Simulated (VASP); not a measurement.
# BP in VASP: single point with PBE+D3(BJ)

Aim: the single point of BP with PBE+D3(BJ).

Program: VASP 6.6.1. These are calculated values, not measurements. Logs are shortened: lines on timing, memory, paths and dates and some standing lists are left out, and cuts for length are marked.

**1. The cell of the first run**

The cell holds a slab with vacuum, 2 atoms: a = 3.206 Å, b = 3.206 Å, c = 22.800 Å, α = 90.00°, β = 90.00°, γ = 120.00°.

**2. Single point, PBE+D3(BJ)**

INCAR reads:

```
  PREC = Accurate
  ENCUT = 420
  EDIFF = 1E-6
  ISMEAR = 0
  SIGMA = 0.04
  LREAL = F
  LASPH = T
  NELM = 120
  ALGO = Normal
  ISIF = 2
  LWAVE = F
  LCHARG = F
  LDIPOL = T
  IDIPOL = 3
  DIPOL = 0.5 0.5 0.331
  GGA = PE
  IVDW = 12
  NBANDS = 11
  GGA_COMPAT = F
  NELMDL = -8
```

KPOINTS reads:

```
Automatic mesh
0
Gamma
  12 12 1
```

POSCAR reads:

```
BP
1.0
    3.2056406723      0.0000000000      0.0000000000
   -1.6028203362      2.7761662577      0.0000000000
    0.0000000000      0.0000000000     22.8000000000
B P
1 1
Direct
    0.3333333333      0.6666666667      0.3307321380
    0.6666666667      0.3333333333      0.3310744737
```

Potentials or basis: VASP PAW PBE potentials, release 64 (B, P).

Started as:

```console
$ cat potpaw_PBE.64/B/POTCAR potpaw_PBE.64/P/POTCAR > POTCAR
$ mpirun -np 1 vasp_std > vasp.out
```

OUTCAR:

```text
PREC = Accurate
   ENCUT = 420
   EDIFF = 1E-6
   ISMEAR = 0
   LREAL = F
   LASPH = T
   NELM = 120
   ISIF = 2
   GGA = PE
   IVDW = 12
   NELMDL = -8
 IVDW          = 12

 ion  position               nearest neighbor table
   1  0.333  0.667  0.331-   2 1.85   2 1.85   2 1.85
   2  0.667  0.333  0.331-   1 1.85   1 1.85   1 1.85

  LATTYP: Found a hexagonal cell.
 ALAT       =     3.2056406723
 C/A-ratio  =     7.1124627900

  Lattice vectors:

 A1 = (   3.2056406723,   0.0000000000,   0.0000000000)
 A2 = (  -1.6028203362,   2.7761662577,   0.0000000000)
 A3 = (   0.0000000000,   0.0000000000,  22.8000000000)

Analysis of symmetry for initial positions (statically):
=====================================================================
 Subroutine PRICEL returns:
 Original cell was already a primitive cell.

 Routine SETGRP: Setting up the symmetry group for a
 hexagonal supercell.

 Subroutine GETGRP returns: Found  6 space group operations
 (whereof  6 operations were pure point group operations)
 out of a pool of 24 trial point group operations.

The static configuration has the point symmetry C_3v.

Analysis of symmetry for dynamics (positions and initial velocities):
=====================================================================
 Subroutine PRICEL returns:
 Original cell was already a primitive cell.

 Routine SETGRP: Setting up the symmetry group for a
 hexagonal supercell.

 Subroutine GETGRP returns: Found  6 space group operations
 (whereof  6 operations were pure point group operations)
 out of a pool of 24 trial point group operations.

The dynamic configuration has the point symmetry C_3v.

 Subroutine INISYM returns: Found  6 space group operations
 (whereof  6 operations are pure point group operations),
 and found     1 'primitive' translations

----------------------------------------------------------------------------------------

                                     Primitive cell

  volume of cell :     202.9061

  direct lattice vectors                    reciprocal lattice vectors
     3.205640672  0.000000000  0.000000000     0.311950122  0.180104487  0.000000000
    -1.602820336  2.776166258  0.000000000     0.000000000  0.360208974  0.000000000
     0.000000000  0.000000000 22.800000000     0.000000000  0.000000000  0.043859649

  length of vectors
     3.205640672  3.205640672 22.800000000     0.360208974  0.360208974  0.043859649

  position of ions in fractional coordinates (direct lattice)
     0.333333333  0.666666667  0.330732138
     0.666666667  0.333333333  0.331074474

  ion indices of the primitive-cell ions
   primitive index   ion index
                 1           1
                 2           2

----------------------------------------------------------------------------------------

 KPOINTS: Automatic mesh

Automatic generation of k-mesh.
 Grid dimensions read from file:
 generate k-points for:   12   12    1

 Generating k-lattice:

  Cartesian coordinates                     Fractional coordinates (reciprocal lattice)
     0.025995844  0.015008707  0.000000000     0.083333333  0.000000000  0.000000000
     0.000000000  0.030017415  0.000000000     0.000000000  0.083333333  0.000000000
     0.000000000  0.000000000  0.043859649     0.000000000  0.000000000  1.000000000

  Length of vectors
     0.030017415  0.030017415  0.043859649

  Shift w.r.t. Gamma in fractional coordinates (k-lattice)
     0.000000000  0.000000000  0.000000000

 Subroutine IBZKPT returns following result:
 ===========================================

 Found     19 irreducible k-points:

 Following reciprocal coordinates:
            Coordinates               Weight
  0.000000  0.000000  0.000000      1.000000
  0.083333  0.000000  0.000000      6.000000
  0.166667 -0.000000  0.000000      6.000000
  0.250000 -0.000000  0.000000      6.000000
  0.333333 -0.000000  0.000000      6.000000
  0.416667 -0.000000  0.000000      6.000000
[... 11 lines left out ...]
  0.333333  0.250000  0.000000     12.000000
  0.333333  0.333333  0.000000      2.000000
   k-points           NKPTS =     19   k-points in BZ     NKDIM =     19   number of bands    NBANDS=     11
   number of dos      NEDOS =    301   number of ions     NIONS =      2
   total plane-waves  NPLWV =  92160
   dimension x,y,z NGX =    24 NGY =   24 NGZ =  160
   dimension x,y,z NGXF=    48 NGYF=   48 NGZF=  320
   ions per type =               1   1
   NGX,Y,Z   is equivalent  to a cutoff of  12.45, 12.45, 11.67 a.u.
   NGXF,Y,Z  is equivalent  to a cutoff of  24.89, 24.89, 23.33 a.u.
 SYSTEM =  unknown system
   PREC   = accura    normal or accurate (medium, high low for compatibility)
   ISTART =      0    job   : 0-new  1-cont  2-samecut
   ICHARG =      2    charge: 1-file 2-atom 10-const
   ISPIN  =      1    spin polarized calculation?
   LNONCOLLINEAR =      F non collinear calculations
   LSORBIT =      F    spin-orbit coupling
   LASPH  =      T    aspherical Exc in radial PAW
   ENCUT  =  420.0 eV  30.87 Ry    5.56 a.u.   5.36  5.36 38.10*2*pi/ulx,y,z
   NELM   =    120;   NELMIN=  2; NELMDL= -8     # of ELM steps
   EDIFF  = 0.1E-05   stopping-criterion for ELM
   LREAL  =      F    real-space projection
[... 7 lines left out ...]
   TEBEG  =    0.0;   TEEND  =   0.0 temperature during run
   PSTRESS=    0.0 pullay stress
   NELECT =       8.0000    total number of electrons
   NUPDOWN=      -1.0000    fix difference up-down
   EMIN   =  10.00;   EMAX   =-10.00  energy-range for DOS
   EFERMI =   0.00;   METHOD = LEGACY
   ISMEAR =     0;   SIGMA  =   0.04  broadening in eV -4-tet -1-fermi 0-gaus
   EFERMI_NEDOS =   21; number of points for ismear=-14 and -15
   IALGO  =     38    algorithm
   IMIX   =      4    mixing-type and parameters
     AMIX     =   0.40;   BMIX     =  1.00
     AMIX_MAG =   1.60;   BMIX_MAG =  1.00
  volume/ion in A,a.u.               =     101.45       684.64
  Fermi-wavevector in a.u.,A,eV,Ry     =   0.557194  1.052944  4.224135  0.310465
  Thomas-Fermi vector in A             =   1.591685
   LORBIT       =      0    0 simple, 1 ext, 2 COOP (PROOUT), +10 PAW based schemes
   GGA     = PE    functional components
   LHFCALC =     F    Hartree Fock is set to
   AEXX    =    0.0000 exact exchange contribution
   IVDW    =    12    specifies the selected vdW correction
   LEPSILON=     F    determine dielectric tensor
   LRPA    =     F    only Hartree local field effects (RPA)
 non-spin polarized calculation
 Gauss-broadening in eV      SIGMA  =   0.04
  energy-cutoff  :      420.00
  volume of cell :      202.91
 maximum number of plane-waves:      4037
 NGX is ok and might be reduce to    24
   NGX = 11   NGY = 11   NGZ = 77

 dipolmoment           0.000000      0.000000      0.000155 electrons x Angstroem

 number of electron       8.0000000 magnetization

 dipolmoment           0.000000      0.000000     -0.000158 electrons x Angstroem

 Free energy of the ion-electron system (eV)
  ---------------------------------------------------
  ext. energy  EPLUGINS =         0.00000000
  ---------------------------------------------------
  free energy    TOTEN  =       -12.17060706 eV

  energy without entropy =      -12.17060706  energy(sigma->0) =      -12.17060706

 E-fermi :  -3.4737     XC(G=0):  -1.8912

 val. band max:       -3.7062089844   @ k =   0.3333   0.3333   0.0000
 cond. band min:      -2.8059633927   @ k =   0.3333   0.3333   0.0000
 fundamental gap:      0.9002455917
 Fermi energy:        -3.4736700361

 k-point     1 :       0.0000    0.0000    0.0000
  band No.  band energies     occupation
      1     -17.4128      2.00000
      2      -7.8691      2.00000
      3      -5.3453      2.00000
      4      -5.3453      2.00000
      5       0.0535      0.00000
      6       0.9819      0.00000
      7       0.9819      0.00000
      8       1.1839      0.00000
      9       1.4709      0.00000
     10       1.9646      0.00000
     11       2.1768      0.00000

 k-point     2 :       0.0833    0.0000    0.0000
  band No.  band energies     occupation
      1     -17.3067      2.00000
      2      -7.7541      2.00000
      3      -5.8825      2.00000
      4      -5.5508      2.00000
      5       0.1717      0.00000
      6       0.7970      0.00000
      7       1.3166      0.00000
      8       1.4147      0.00000
      9       1.6129      0.00000
     10       2.3102      0.00000
     11       2.3908      0.00000

 k-point     3 :       0.1667   -0.0000    0.0000
  band No.  band energies     occupation
      1     -16.9914      2.00000
      2      -7.4118      2.00000
      3      -7.1481      2.00000
      4      -6.0252      2.00000
      5       0.2726      0.00000
      6       0.6656      0.00000
      7       1.7121      0.00000
      8       2.0208      0.00000
      9       2.5658      0.00000
     10       2.7039      0.00000
     11       2.9501      0.00000

 k-point     4 :       0.2500   -0.0000    0.0000
  band No.  band energies     occupation
      1     -16.4776      2.00000
      2      -8.6630      2.00000
      3      -6.8523      2.00000
      4      -6.5441      2.00000
      5      -0.1344      0.00000
      6       1.2568      0.00000
      7       1.4432      0.00000
      8       2.3895      0.00000
      9       2.6969      0.00000
     10       3.3824      0.00000
     11       3.6339      0.00000
[... 169 lines left out ...]
 k-point    17 :       0.2500    0.2500    0.0000
  band No.  band energies     occupation
      1     -14.8205      2.00000
      2     -10.8943      2.00000
      3      -9.0885      2.00000
      4      -4.9915      2.00000
      5      -1.4454      0.00000
      6       2.4722      0.00000
      7       3.4477      0.00000
      8       3.5019      0.00000
      9       4.2029      0.00000
     10       5.0022      0.00000
     11       5.1368      0.00000

 k-point    18 :       0.3333    0.2500    0.0000
  band No.  band energies     occupation
      1     -14.2189      2.00000
      2     -11.5451      2.00000
      3      -9.5517      2.00000
      4      -4.2016      2.00000
      5      -2.3491      0.00000
      6       2.7943      0.00000
      7       3.0488      0.00000
      8       4.3639      0.00000
      9       5.4244      0.00000
     10       6.2426      0.00000
     11       6.4769      0.00000

 k-point    19 :       0.3333    0.3333    0.0000
  band No.  band energies     occupation
      1     -13.9615      2.00000
      2     -11.6158      2.00000
      3      -9.9828      2.00000
      4      -3.7062      2.00000
      5      -2.8060      0.00000
      6       2.6905      0.00000
      7       3.6213      0.00000
      8       4.8089      0.00000
      9       5.9443      0.00000
     10       6.9497      0.00000
     11       7.0463      0.00000

------------------------ aborting loop because EDIFF is reached ----------------------------------------

 vacuum level on the upper side and lower side of the slab       (xc-potential included)        -0.010        -0.006

 Edisp (eV)   -0.25726

 E8    (eV) :    -0.1012

  FORCE on cell =-STRESS in cart. coord.  units (eV):
  Direction    XX          YY          ZZ          XY          YZ          ZX
  --------------------------------------------------------------------------------------
  -------------------------------------------------------------------------------------
  Total      -0.04165    -0.04165    -0.00510     0.00000     0.00000    -0.00000
  in kB      -0.32884    -0.32884    -0.04028     0.00000     0.00000    -0.00000
  external pressure =       -0.23 kB  Pullay stress =        0.00 kB

 VOLUME and BASIS-vectors are now :
 -----------------------------------------------------------------------------
  energy-cutoff  :      420.00
  volume of cell :      202.91
      direct lattice vectors                 reciprocal lattice vectors
     3.205640672  0.000000000  0.000000000     0.311950122  0.180104487  0.000000000
    -1.602820336  2.776166258  0.000000000     0.000000000  0.360208974  0.000000000
     0.000000000  0.000000000 22.800000000     0.000000000  0.000000000  0.043859649

 POSITION                                       TOTAL-FORCE (eV/Angst)
 -----------------------------------------------------------------------------------
     -0.00000      1.85078      7.54069         0.000000      0.000000      0.020363
      1.60282      0.92539      7.54850         0.000000     -0.000000     -0.020363
 -----------------------------------------------------------------------------------
    total drift:                               -0.000000      0.000000     -0.000020

  FREE ENERGIE OF THE ION-ELECTRON SYSTEM (eV)
  ---------------------------------------------------
  free  energy   TOTEN  =       -12.4278636609 eV

  energy  without entropy=      -12.4278636609  energy(sigma->0) =      -12.42786366

 vacuum level on the upper side and lower side of the slab         1.401         1.405
```

Run time: 93 s. Hardware: 1 thread of Intel Xeon 8259CL, shared host; peak memory 0.29 GiB.

Results:

- Free energy: -12.4279 eV
- Largest force: 0.020 eV/Å
- Band gap on the k mesh: 0.90 eV
- Dispersion energy per atom: -0.129 eV

Forces in eV/Å, atoms in the order of the input:
```
B    0.000  0.000  0.020
P    0.000  0.000 -0.020
```

Levels at points of the mesh, in eV from the valence-band top:
```csv
k point,band 1,band 2,band 3,band 4,band 5,band 6,band 7,band 8
"(0.00, 0.00, 0.00)",-13.71,-4.16,-1.64,-1.64,3.76,4.69,4.69,4.89
"(0.50, 0.00, 0.00)",-10.90,-8.33,-3.63,-1.06,1.47,2.87,7.86,8.80
```
